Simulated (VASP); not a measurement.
A run of VASP 6.6.1 is set up as follows.

INCAR

```
SYSTEM = Si2Sb5Se
ALGO = Normal
EDIFF = 1E-6
ENCUT = 500
GGA = PE
GGA_COMPAT = .False.
ISIF = 2
ISMEAR = 0
LASPH = .True.
LCHARG = .True.
LELF = .True.
LREAL = .False.
LVHAR = .True.
LWAVE = .False.
NBANDS = 30
NELM = 120
PREC = Accurate
SIGMA = 0.2
```

KPOINTS

```
k-points
0
Gamma
  3 3 3
  0 0 0
```

File POSCAR:

```
Si2Sb5Se
1.0
    6.2825952827     -0.0000000031      0.0000000000
   -3.1412976387      5.4408871181      0.0000000000
    0.0000000000      0.0000000000      8.0723156287
Si Sb Se
2 5 1
Direct
    0.3333333333      0.6666666667      0.7457631578
    0.6666666667      0.3333333333      0.2542368422
    0.3333333333      0.6666666667      0.4363059079
    0.6666666667      0.3333333333      0.5636940921
    0.5000000000      0.0000000000      0.0000000000
    0.0000000000      0.5000000000      0.0000000000
    0.5000000000      0.5000000000      0.0000000000
    0.0000000000      0.0000000000      0.0000000000
```

Potentials or basis: VASP PAW PBE potentials, release 64 (Si, Sb, Se).

The run is started by

```bash
$ cat potpaw_PBE.64/Si/POTCAR potpaw_PBE.64/Sb/POTCAR potpaw_PBE.64/Se/POTCAR > POTCAR
$ mpirun -np 1 vasp_std > vasp.out
```

**Question.** Estimate the pressure.

**Answer.** 0.1 GPa.

**Question.** What does it give for the band gap on the k mesh?

**Answer.** Zero (an odd number of electrons rules out a gap without spin polarisation).

**Question.** Predict the largest force.

**Answer.** 0.026 eV/Å.

Forces on the atoms (eV/Å):
```
Si   0.000  0.000 -0.015
Si   0.000  0.000  0.015
Sb   0.000  0.000 -0.026
Sb   0.000  0.000  0.026
Sb   0.000  0.000  0.000
Sb   0.000  0.000  0.000
Sb   0.000  0.000  0.000
Se   0.000  0.000  0.000
```

Caveat: the k points lie up to 0.38 Å⁻¹ apart, too coarse for converged energies and pressures of a metal; spin-orbit coupling is left out, which moves the levels of the heavy elements; an odd number of electrons without spin polarisation forces a metal; a magnetic or distorted state may lie lower.

Run time: the PBE single point behind this (8 atoms in its input) took 89 s on one MPI rank of Intel Xeon (Emerald Rapids). The host was shared with other jobs.
